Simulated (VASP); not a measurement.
BaErO4: single point with PBE

The system is BaErO4.

```
CELL_PARAMETERS angstrom
0.00000 3.36230 3.36230
3.36230 0.00000 3.36230
3.36230 3.36230 0.00000
ATOMIC_POSITIONS crystal
Ba 0.75000 0.75000 0.75000
Er 0.00000 0.00000 0.00000
O 0.37342 0.37342 0.37342
O 0.87975 0.37342 0.37342
O 0.37342 0.87975 0.37342
O 0.37342 0.37342 0.87975
```

The cell was built from a structure type or drawn by symmetry, and may not be a known phase.

* Program: VASP 6.6.1
* Task: single point
* Functional: PBE
* Potentials or basis: VASP PAW PBE potentials, release 64 (Ba_sv, Er_3, O), 4f in core
* Cutoff: 600 eV
* k mesh: 10 × 10 × 10
* Occupations: gaussian, width 0.1 eV
* Spin: no spin polarisation
* Dipole correction: no
* Mended: yes
* Further INCAR settings: ALGO = Normal; EDIFF = 1e-06; NBANDS = 30

- Pressure: 1.8 GPa
- Largest force: 0.037 eV/Å
- Band gap on the k mesh: zero (an odd number of electrons rules out a gap without spin polarisation)

Forces on the atoms (eV/Å):
```
Ba   0.000  0.000  0.000
Er   0.000  0.000  0.000
O   -0.022 -0.022 -0.022
O   -0.022  0.022  0.022
O    0.022 -0.022  0.022
O    0.022  0.022 -0.022
```

Levels at points of the mesh, in eV from the Fermi level:
| k point | band 19 | band 20 | band 21 | band 22 | band 23 | band 24 |
| --- | --- | --- | --- | --- | --- | --- |
| (0.00, 0.00, 0.00) | -0.64 | -0.64 | 0.49 | 0.49 | 0.49 | 2.37 |
| (0.50, 0.00, 0.00) | -2.49 | -1.98 | -0.61 | 0.25 | 0.25 | 1.16 |
| (0.50, 0.50, 0.00) | -2.41 | -2.29 | -2.29 | 0.16 | 0.16 | 1.74 |

Wall time 70 s on 1 thread of Intel(R) Xeon(R) 6975P-C (Granite Rapids), on a shared host, peak memory 0.32 GiB.

Caveat: spin-orbit coupling is left out, which moves the levels of the heavy elements; the 4f electrons are frozen in the core, so they carry no moment and show no levels; an odd number of electrons without spin polarisation forces a metal; a magnetic or distorted state may lie lower; the run has no spin polarisation. With open d or f shells a metallic result of PBE can be an artefact of self-interaction; +U or a hybrid may open a gap.
